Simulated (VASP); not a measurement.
A run of VASP 6.6.1 is set up as follows.

INCAR

```
SYSTEM = SnTeO4
ALGO     = Normal         ! electronic algorithm
EDIFF    = 1E-6           ! SCF threshold, eV
ENCUT    = 600            ! plane-wave cutoff, eV
GGA      = PE             ! functional
GGA_COMPAT= .False.      
ISIF     = 2              ! what is computed and relaxed
ISMEAR   = 0              ! smearing method
LASPH    = .True.         ! aspherical terms in the spheres
LCHARG   = .False.        ! write CHGCAR
LREAL    = .False.        ! projectors in reciprocal space
LWAVE    = .False.        ! write WAVECAR
NBANDS   = 31             ! bands
NELM     = 120            ! most SCF steps
PREC     = Accurate       ! precision mode
SIGMA    = 0.1            ! smearing width, eV
```

The input KPOINTS:

```
Automatic mesh
0
Gamma
  10 10 10
  0.5 0.5 0.5
```

File POSCAR:

```
SnTeO4
1.0
   -2.5408628702      2.5408628702      2.8673680122
    2.5408628702     -2.5408628702      2.8673680122
    2.5408628702      2.5408628702     -2.8673680122
Sn Te O
1 1 4
Direct
    0.0000000000      0.0000000000      0.0000000000
    0.5000000000      0.5000000000      0.0000000000
    0.9536922546      0.4536922546      0.9073845092
    0.5463077454      0.0463077454      0.0926154908
    0.0463077454      0.9536922546      0.5000000000
    0.4536922546      0.5463077454      0.5000000000
```

Potentials or basis: VASP PAW PBE potentials, release 64 (Sn_d, Te, O).

Launch:

```sh
$ cat potpaw_PBE.64/Sn_d/POTCAR potpaw_PBE.64/Te/POTCAR potpaw_PBE.64/O/POTCAR > POTCAR
$ mpirun -np 1 vasp_std > vasp.out
```

(1) What does it give for the band gap on the k mesh?

(2) Predict the largest force.

(3) Predict the pressure.

Results:

(1) zero (bands 22 and 23 overlap by 0.50 eV).

(2) 0.009 eV/Å.

(3) -0.5 GPa.

Caveat: semilocal functionals underestimate gaps, and a narrow one can read as zero; spin-orbit coupling is left out, which moves the levels of the heavy elements.

The PBE single point behind this (6 atoms in its input) took 12 min (wall time) on one MPI rank of Intel Xeon 8481C. The host was shared, so the time is rough.
